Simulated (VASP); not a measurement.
**MgS: single point with LDA**

The system is MgS.

```
CELL_PARAMETERS angstrom
0.00000 2.76896 2.76896
2.76896 0.00000 2.76896
2.76896 2.76896 0.00000
ATOMIC_POSITIONS crystal
Mg 0.00000 0.00000 0.00000
S 0.25000 0.25000 0.25000
```

| Quantity | Value |
| --- | --- |
| Program | VASP 6.6.1 |
| Task | single point |
| Functional | LDA |
| Potentials or basis | VASP PAW LDA potentials, release 64 (Mg, S) |
| Cutoff | 600 eV |
| k mesh | 6 × 6 × 6 |
| Occupations | gaussian, width 0.01 eV |
| Spin | no spin polarisation |

| Quantity | Value |
| --- | --- |
| Pressure | 1.7 GPa |
| Band gap on the k mesh | 3.53 eV |

Levels at points of the mesh, in eV from the valence-band top:
```tsv
k point	band 2	band 3	band 4	band 5	band 6	band 7
(0.00, 0.00, 0.00)	0.00	0.00	0.00	3.53	7.93	7.93
(0.50, 0.00, 0.00)	-3.45	-0.35	-0.35	5.11	7.55	7.55
(0.50, 0.50, 0.00)	-3.08	-1.14	-1.14	3.60	5.51	11.54
```

Wall time 7.8 s on 1 thread of Intel Xeon 8481C, on a shared host, peak memory 0.15 GiB.

A k mesh can miss the band edges.
